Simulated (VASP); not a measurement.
A run of VASP 6.6.1 is set up as follows.

File POSCAR:

```
RuBr2
1.0
    0.0000000000      3.2540503300      3.2540503300
    3.2540503300      0.0000000000      3.2540503300
    3.2540503300      3.2540503300      0.0000000000
Br Ru
2 1
Direct
    0.2500000000      0.2500000000      0.2500000000
    0.7500000000      0.7500000000      0.7500000000
    0.0000000000      0.0000000000      0.0000000000
```

The input INCAR.step1:

```
SYSTEM = RuBr2
PREC = Accurate ; ENCUT = 550
ISMEAR = 1 ; SIGMA = 0.1
LREAL = .False. ; LASPH = .True.
NELM = 120 ; NBANDS = 21
GGA = PE ; ALGO = Normal
EDIFF = 1E-5 ; LWAVE = .True.
LCHARG = .False. ; GGA_COMPAT = .False.
```

File INCAR.step2:

```
SYSTEM = RuBr2
PREC = Accurate ; ENCUT = 550
EDIFF = 1E-6 ; ISMEAR = 1
SIGMA = 0.1 ; LREAL = .False.
LASPH = .True. ; NELM = 120
ALGO = Normal ; ISIF = 2
LWAVE = .False. ; LCHARG = .False.
METAGGA = R2SCAN ; LMIXTAU = .True.
NBANDS = 21 ; ISTART = 1
GGA_COMPAT = .False.
```

The input KPOINTS:

```
Automatic mesh
0
Gamma
  5 5 5
  0 0 0
```

Potentials or basis: VASP PAW PBE potentials, release 64 (Br, Ru_pv).

Command:

```bash
$ cat potpaw_PBE.64/Br/POTCAR potpaw_PBE.64/Ru_pv/POTCAR > POTCAR
$ cp INCAR.step1 INCAR
$ mpirun -np 1 vasp_std > vasp.out
$ cp INCAR.step2 INCAR
$ mpirun -np 1 vasp_std > vasp.out
```

Question: What does it give for the band gap on the k mesh?

Answer: Zero (bands 14 and 15 overlap by 1.08 eV).

Question: Predict the pressure.

Answer: -4.4 GPa.

Caveat: the cell stands under tension; the PAW data sets were made with another functional, which shifts forces and pressure a little.

The r2SCAN single point behind this (3 atoms in its input) took 2.3 min on one MPI rank of Intel Xeon 8259CL. The host was shared, so the time is rough.
